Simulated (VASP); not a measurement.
The system is LiBe.

```
Li Be
1.0
     2.85189    0.00000    0.00000
     0.00000    2.85189    0.00000
     0.00000    0.00000    2.85189
Li Be
1 1
Direct
  0.00000 0.00000 0.00000
  0.50000 0.50000 0.50000
```

* Program: VASP 6.6.1
* Task: relaxation of cell and atoms
* Functional: PBE
* Potentials or basis: VASP PAW PBE potentials, release 64 (Li_sv, Be)
* Cutoff: 600 eV
* k mesh: 20 × 20 × 20
* Occupations: gaussian, width 0.1 eV
* Spin: no spin polarisation

At the start: pressure -1.8 GPa; volume 11.60 Å³/atom.

Q: Where does the relaxation end?

A: Over 3 steps the energy falls by 2.6 meV/atom and the volume is 11.16 Å³/atom (-3.8 %); space group Pm-3m (No. 221, to 0.1 Å) before and after.

The path:
```tsv
step	energy change (eV)	largest force (eV/Å)	pressure (GPa)	volume (Å³)
1	0.0000	0.0000	-1.78	23.20
2	-0.0037	0.0000	-0.96	22.77
3	-0.0051	0.0000	-0.03	22.32
```

Final structure:
```cif
data_structure
_symmetry_space_group_name_H-M 'P 1'
_symmetry_Int_Tables_number 1
_cell_length_a 2.8154
_cell_length_b 2.8154
_cell_length_c 2.8154
_cell_angle_alpha 90.000
_cell_angle_beta 90.000
_cell_angle_gamma 90.000
_cell_volume 22.32
loop_
_atom_site_label
_atom_site_type_symbol
_atom_site_fract_x
_atom_site_fract_y
_atom_site_fract_z
_atom_site_occupancy
Li1 Li 0.00000 0.00000 0.00000 1
Be1 Be 0.50000 0.50000 0.50000 1
```

Caveat: the cutoff is under 1.25 times the usual one of these potentials, so pressure, stress and relaxed cells hold a basis-set (Pulay) error.

Cost: a run of the PBE cell relaxation behind this (2 atoms in its input) needed 29 s on one MPI rank of Intel Xeon 8481C. Command: `mpirun -np 1 vasp_std > vasp.out`. The host was shared, so the time is rough.
